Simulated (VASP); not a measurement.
# MgF2 (Fm-3m) in VASP: G0W0 quasiparticle levels with PBE

Aim: the G0W0 quasiparticle levels of MgF2 with PBE.

Everything below comes from runs of VASP 6.6.1. Logs are shortened: lines on timing, memory, paths and dates and some standing lists are left out, and cuts for length are marked.

### 1 The cell of the first run

The structure is cubic, space group Fm-3m (No. 225). The conventional cell has a = 4.923 Å, b = 4.923 Å, c = 4.923 Å, α = 90.00°, β = 90.00°, γ = 90.00°. Mg (site symmetry m-3m) has 8 F at 2.13 Å within 2.8 Å. F (site symmetry -43m) has 4 Mg at 2.13 Å and 6 F at 2.46 Å within 2.8 Å.

### 2 G0W0 quasiparticle levels, PBE

Input file POSCAR:

```
MgF2
1.0
    0.0000000000      2.4613375094      2.4613375094
    2.4613375094      0.0000000000      2.4613375094
    2.4613375094      2.4613375094      0.0000000000
Mg F
1 2
Direct
    0.0000000000      0.0000000000      0.0000000000
    0.2500000000      0.2500000000      0.2500000000
    0.7500000000      0.7500000000      0.7500000000
```

Input file INCAR.step1:

```
PREC = Accurate
ENCUT = 500
EDIFF = 1E-8
ISMEAR = 0
SIGMA = 0.01
LREAL = False
LASPH = True
NELM = 100
ALGO = Normal
LWAVE = True
LCHARG = False
GGA = PE
```

Input file INCAR.step2:

```
PREC = Accurate
ENCUT = 500
EDIFF = 1E-8
ISMEAR = 0
SIGMA = 0.01
LREAL = False
LASPH = True
NELM = 1
ALGO = Exact
LWAVE = True
LCHARG = False
GGA = PE
NBANDS = 132
LOPTICS = True
ISTART = 1
```

Input file INCAR.step3:

```
PREC = Accurate
ENCUT = 500
EDIFF = 1E-8
ISMEAR = 0
SIGMA = 0.01
LREAL = False
LASPH = True
ALGO = EVGW0
LWAVE = False
LCHARG = False
GGA = PE
NELMGW = 1
NBANDS = 132
ENCUTGW = 150.0
NOMEGA = 96
PRECFOCK = Fast
ISTART = 1
NBANDSGW = 16
OMEGAMAX = 20
```

Input file KPOINTS:

```
regular mesh
0
Gamma
  6 6 6
```

Potentials or basis: VASP PAW PBE potentials, release 64 (Mg_GW, F_GW).

The run is started by

```console
$ cat potpaw_PBE.64/Mg_GW/POTCAR potpaw_PBE.64/F_GW/POTCAR > POTCAR
$ cp INCAR.step1 INCAR
$ mpirun -np 1 vasp_std > vasp.out
$ cp INCAR.step2 INCAR
$ mpirun -np 1 vasp_std > vasp.out
$ cp INCAR.step3 INCAR
$ mpirun -np 1 vasp_std > vasp.out
```

OUTCAR:

```text
PREC = Accurate
   ENCUT = 500
   EDIFF = 1E-8
   ISMEAR = 0
   LREAL = False
   LASPH = True
   GGA = PE
   NELMGW = 1
   ENCUTGW = 150.0
   PRECFOCK = Fast
   ISTART = 1

 ion  position               nearest neighbor table
   1  0.000  0.000  0.000-   3 2.13   3 2.13   3 2.13   2 2.13   3 2.13   2 2.13   2 2.13   2 2.13

   2  0.250  0.250  0.250-   1 2.13   1 2.13   1 2.13   1 2.13
   3  0.750  0.750  0.750-   1 2.13   1 2.13   1 2.13   1 2.13

  LATTYP: Found a face centered cubic cell.
 ALAT       =     4.9226750188

  Lattice vectors:

 A1 = (   0.0000000000,   2.4613375094,   2.4613375094)
 A2 = (   2.4613375094,   0.0000000000,   2.4613375094)
 A3 = (   2.4613375094,   2.4613375094,   0.0000000000)

Analysis of symmetry for initial positions (statically):
=====================================================================
 Subroutine PRICEL returns:
 Original cell was already a primitive cell.

 Routine SETGRP: Setting up the symmetry group for a
 face centered cubic supercell.

 Subroutine GETGRP returns: Found 48 space group operations
 (whereof 48 operations were pure point group operations)
 out of a pool of 48 trial point group operations.

The static configuration has the point symmetry O_h .

Analysis of symmetry for dynamics (positions and initial velocities):
=====================================================================
 Subroutine PRICEL returns:
 Original cell was already a primitive cell.

 Routine SETGRP: Setting up the symmetry group for a
 face centered cubic supercell.

 Subroutine GETGRP returns: Found 48 space group operations
 (whereof 48 operations were pure point group operations)
 out of a pool of 48 trial point group operations.

The dynamic configuration has the point symmetry O_h .

 Subroutine INISYM returns: Found 48 space group operations
 (whereof 48 operations are pure point group operations),
 and found     1 'primitive' translations

----------------------------------------------------------------------------------------

                                     Primitive cell

  volume of cell :      29.8225

  direct lattice vectors                    reciprocal lattice vectors
     0.000000000  2.461337509  2.461337509    -0.203141584  0.203141584  0.203141584
     2.461337509  0.000000000  2.461337509     0.203141584 -0.203141584  0.203141584
     2.461337509  2.461337509  0.000000000     0.203141584  0.203141584 -0.203141584

  length of vectors
     3.480856887  3.480856887  3.480856887     0.351851544  0.351851544  0.351851544

  position of ions in fractional coordinates (direct lattice)
     0.000000000  0.000000000  0.000000000
     0.250000000  0.250000000  0.250000000
     0.750000000  0.750000000  0.750000000

  ion indices of the primitive-cell ions
   primitive index   ion index
                 1           1
                 2           2
                 3           3

----------------------------------------------------------------------------------------

 KPOINTS: regular mesh

Automatic generation of k-mesh.
 Grid dimensions read from file:
 generate k-points for:    6    6    6

 Generating k-lattice:

  Cartesian coordinates                     Fractional coordinates (reciprocal lattice)
    -0.033856931  0.033856931  0.033856931     0.166666667  0.000000000  0.000000000
     0.033856931 -0.033856931  0.033856931     0.000000000  0.166666667  0.000000000
     0.033856931  0.033856931 -0.033856931     0.000000000  0.000000000  0.166666667

  Length of vectors
     0.058641924  0.058641924  0.058641924

  Shift w.r.t. Gamma in fractional coordinates (k-lattice)
     0.000000000  0.000000000  0.000000000

 Subroutine IBZKPT returns following result:
 ===========================================

 Found     16 irreducible k-points:

 Following reciprocal coordinates:
            Coordinates               Weight
  0.000000  0.000000  0.000000      1.000000
  0.166667  0.000000  0.000000      8.000000
  0.333333  0.000000  0.000000      8.000000
  0.500000  0.000000  0.000000      4.000000
  0.166667  0.166667  0.000000      6.000000
  0.333333  0.166667  0.000000     24.000000
[... 8 lines left out ...]
 -0.333333  0.333333  0.166667     24.000000
 -0.333333  0.500000  0.166667     12.000000
   k-points           NKPTS =     16   k-points in BZ     NKDIM =    216   number of bands    NBANDS=    132
   number of dos      NEDOS =    301   number of ions     NIONS =      3
   total plane-waves  NPLWV =  21952
   dimension x,y,z NGX =    28 NGY =   28 NGZ =   28
   dimension x,y,z NGXF=    56 NGYF=   56 NGZF=   56
   ions per type =               1   2
   NGX,Y,Z   is equivalent  to a cutoff of  13.37, 13.37, 13.37 a.u.
   NGXF,Y,Z  is equivalent  to a cutoff of  26.75, 26.75, 26.75 a.u.
 SYSTEM =  unknown system
   PREC   = accura    normal or accurate (medium, high low for compatibility)
   ISTART =      1    job   : 0-new  1-cont  2-samecut
   ICHARG =      0    charge: 1-file 2-atom 10-const
   ISPIN  =      1    spin polarized calculation?
   LNONCOLLINEAR =      F non collinear calculations
   LSORBIT =      F    spin-orbit coupling
   LASPH  =      T    aspherical Exc in radial PAW
   ENCUT  =  500.0 eV  36.75 Ry    6.06 a.u.   6.35  6.35  6.35*2*pi/ulx,y,z
   NELM   =     60;   NELMIN=  2; NELMDL=  0     # of ELM steps
   EDIFF  = 0.1E-07   stopping-criterion for ELM
   LREAL  =      F    real-space projection
   EDIFFG = 0.1E-06   stopping-criterion for IOM
   NSW    =      0    number of steps for IOM
   IBRION =     -1    ionic relax: 0-MD 1-quasi-New 2-CG
   NFREE  =      0    steps in history (QN), initial steepest desc. (CG)
   ISIF   =      0    stress and relaxation
   ISYM   =      3    0-nonsym 1-usesym 2-fastsym
   POTIM  = 0.5000    time-step for ionic-motion
   TEBEG  =    0.0;   TEEND  =   0.0 temperature during run
   PSTRESS=    0.0 pullay stress
   NELECT =      16.0000    total number of electrons
   NUPDOWN=      -1.0000    fix difference up-down
   EMIN   =  10.00;   EMAX   =-10.00  energy-range for DOS
   EFERMI =   0.00;   METHOD = LEGACY
   ISMEAR =     0;   SIGMA  =   0.01  broadening in eV -4-tet -1-fermi 0-gaus
   EFERMI_NEDOS =   21; number of points for ismear=-14 and -15
   IALGO  =     38    algorithm
   IMIX   =      4    mixing-type and parameters
     AMIX     =   0.40;   BMIX     =  1.00
     AMIX_MAG =   1.60;   BMIX_MAG =  1.00
  volume/ion in A,a.u.               =       9.94        67.08
  Fermi-wavevector in a.u.,A,eV,Ry     =   1.330251  2.513810 24.076437  1.769568
  Thomas-Fermi vector in A             =   2.459352
   LORBIT       =      0    0 simple, 1 ext, 2 COOP (PROOUT), +10 PAW based schemes
   GGA     = PE    functional components
   LHFCALC =     T    Hartree Fock is set to
   PRECFOCK=fast      Normal, Fast or Accurate (Low or Medium for compatibility)
   ENCUT4O =  -1.0   cutoff for four orbital integrals eV
   NKREDX  =     1    reduce k-point grid by
   NKREDY  =     1    reduce k-point grid by
   NKREDZ  =     1    reduce k-point grid by
   AEXX    =    1.0000 exact exchange contribution
   HFSCREEN=    0.0000 screening length (either q_TF or 0.3 A-1)
   HFSCREENC=   0.0000 screening length for correlation (either q_TF or 0.3 A-1)
   ENCUTFOCK=  -1.0 apply spherical cutoff to Coloumb kernel
   IVDW    =     0    specifies the selected vdW correction
   LEPSILON=     F    determine dielectric tensor
   LRPA    =     F    only Hartree local field effects (RPA)
   LRPAFORCE           =     F    calculate RPA forces
   ENCUTGW             = 150.0    cutoff for response function in eV
   ENCUTGWSOFT         = 120.0    soft cutoff for Coulomb kernel in GW response function in eV
   ENCUTLF             =  -1.0    cutoff for local field effects
   NELMGW              =     1    number of iterations in solving QP/BSE equation
   NELMHF              =     1    number of iterations in the inner HF iteration
   NKREDLFX            =     1    NKREDLFY  =   1   NKREDLFZ  =   1
 non-spin polarized calculation
 Gauss-broadening in eV      SIGMA  =   0.01
  energy-cutoff  :      500.00
  volume of cell :       29.82
 maximum number of plane-waves:       769
 NGX is ok and might be reduce to    28
  NGX = 16; NGY = 16; NGZ = 16
   NGX = 13   NGY = 13   NGZ = 13
 maximum number of plane-waves:       137

 QP shifts <psi_nk| G(iteration)W_0 |psi_nk>: iteration 1
 for sc-GW calculations column KS-energies equals QP-energies in previous step
 and V_xc(KS)=  KS-energies - (<T + V_ion + V_H > + <T+V_H+V_ion>^1  + <V_x>^1)

 k-point   1 :       0.0000    0.0000    0.0000
  band No.  KS-energies  QP-energies   sigma(KS)   V_xc(KS)     V^pw_x(r,r')   Z            occupation Imag(sigma)

      1     -20.6680     -24.8766     -27.4949     -21.8843     -36.1591       0.7501       2.0000       0.9147
      2     -18.6919     -22.7238     -29.2608     -23.8861     -37.9385       0.7502       2.0000       0.8267
      3      -1.9381      -4.7505     -24.3944     -20.8733     -29.1471       0.7987       2.0000       0.0504
      4      -1.9381      -4.7505     -24.3944     -20.8733     -29.1471       0.7987       2.0000       0.0504
      5      -1.9381      -4.7505     -24.3944     -20.8733     -29.1471       0.7987       2.0000       0.0504
      6       0.1182      -2.3917     -25.9574     -22.8686     -30.6177       0.8126       2.0000       0.0417
[... 8 lines left out ...]
     15      22.5105      23.6685      -5.0105      -6.3986      -0.9566       0.8343       0.0000      -0.1733
     16      25.5012      28.2688     -10.6210     -13.9570      -6.1771       0.8296       0.0000      -0.2055

 k-point   2 :       0.1667    0.0000    0.0000
  band No.  KS-energies  QP-energies   sigma(KS)   V_xc(KS)     V^pw_x(r,r')   Z            occupation Imag(sigma)

      1     -20.5231     -24.8026     -27.6166     -22.0249     -36.2837       0.7653       2.0000       0.9323
      2     -18.8210     -22.8165     -29.1394     -23.7604     -37.8268       0.7428       2.0000       0.8320
      3      -1.9422      -4.7607     -24.2519     -20.7277     -28.9660       0.7998       2.0000       0.0499
      4      -1.8506      -4.6534     -24.4137     -20.9090     -29.1533       0.7997       2.0000       0.0502
      5      -1.8506      -4.6534     -24.4137     -20.9090     -29.1533       0.7997       2.0000       0.0502
      6      -0.3767      -2.9543     -24.9459     -21.7743     -29.4426       0.8127       2.0000       0.0426
[... 8 lines left out ...]
     15      23.6602      25.2299      -6.2779      -8.1333      -2.1041       0.8460       0.0000      -0.2258
     16      25.2009      27.6347      -9.2478     -12.1262      -4.8695       0.8456       0.0000      -0.2453

 k-point   3 :       0.3333    0.0000    0.0000
  band No.  KS-energies  QP-energies   sigma(KS)   V_xc(KS)     V^pw_x(r,r')   Z            occupation Imag(sigma)

      1     -20.1440     -24.5058     -27.9338     -22.4093     -36.6255       0.7896       2.0000       0.9507
      2     -19.1632     -23.2260     -28.8089     -23.4118     -37.5175       0.7528       2.0000       0.8631
      3      -1.9246      -4.7530     -23.8560     -20.3316     -28.4556       0.8025       2.0000       0.0485
      4      -1.5778      -4.3522     -24.5124     -21.0538     -29.2177       0.8022       2.0000       0.0493
      5      -1.5778      -4.3522     -24.5124     -21.0538     -29.2177       0.8022       2.0000       0.0493
      6      -1.2176      -3.9281     -23.8607     -20.5151     -28.2710       0.8102       2.0000       0.0447
[... 234 lines left out ...]
      1     -19.6040     -23.8525     -28.4404     -22.9930     -37.1542       0.7799       2.0000       0.9184
      2     -19.5954     -23.8474     -28.4510     -23.0026     -37.1643       0.7804       2.0000       0.9178
      3      -3.1069      -6.0557     -22.6414     -18.9375     -27.2206       0.7961       2.0000       0.0538
      4      -3.0146      -5.9956     -22.6921     -18.9562     -27.2695       0.7979       2.0000       0.0538
      5      -1.2622      -4.0009     -24.5403     -21.1385     -29.1712       0.8051       2.0000       0.0477
      6      -1.2436      -3.9820     -24.5589     -21.1578     -29.1899       0.8051       2.0000       0.0477
[... 8 lines left out ...]
     15      24.2453      26.5243      -8.0536     -10.7234      -3.9560       0.8536       0.0000      -0.1327
     16      24.3426      26.6907      -8.5046     -11.2646      -4.3882       0.8507       0.0000      -0.1340

 k-point  16 :      -0.3333    0.5000    0.1667
  band No.  KS-energies  QP-energies   sigma(KS)   V_xc(KS)     V^pw_x(r,r')   Z            occupation Imag(sigma)

      1     -19.7335     -24.0429     -28.3581     -22.8816     -37.0626       0.7869       2.0000       0.9307
      2     -19.4324     -23.6521     -28.6097     -23.1799     -37.3227       0.7771       2.0000       0.9050
      3      -3.6112      -6.6300     -22.0782     -18.2766     -26.6397       0.7941       2.0000       0.0572
      4      -2.9951      -5.9586     -22.8971     -19.1767     -27.5217       0.7966       2.0000       0.0538
      5      -1.9691      -4.8081     -23.9735     -20.4316     -28.6266       0.8016       2.0000       0.0492
      6      -0.4400      -3.0571     -25.3365     -22.1051     -29.9788       0.8099       2.0000       0.0454
[... 8 lines left out ...]
     15      22.6210      24.9355      -8.6909     -11.3980      -4.6491       0.8550       0.0000      -0.1161
     16      24.8036      27.0540      -8.1504     -10.7701      -4.1005       0.8590       0.0000      -0.1153
```

Wall time 7.2 min (1 thread of Intel Xeon Platinum 8488C (Sapphire Rapids), shared host); peak memory 0.66 GiB.

Results:

```
Quasiparticle gap                                   : 10.39 eV
Least direct quasiparticle gap                      : 11.16 eV
Band gap of the starting levels on the mesh         : 6.46 eV
Least direct gap of the starting levels on the mesh : 7.14 eV
```

Caveat: the k points lie up to 0.37 Å⁻¹ apart; bands, screening cutoff and mesh are small and nothing is extrapolated, so the quasiparticle values aren't converged; the structure was generated, so it needn't be the stable form of MgF2.
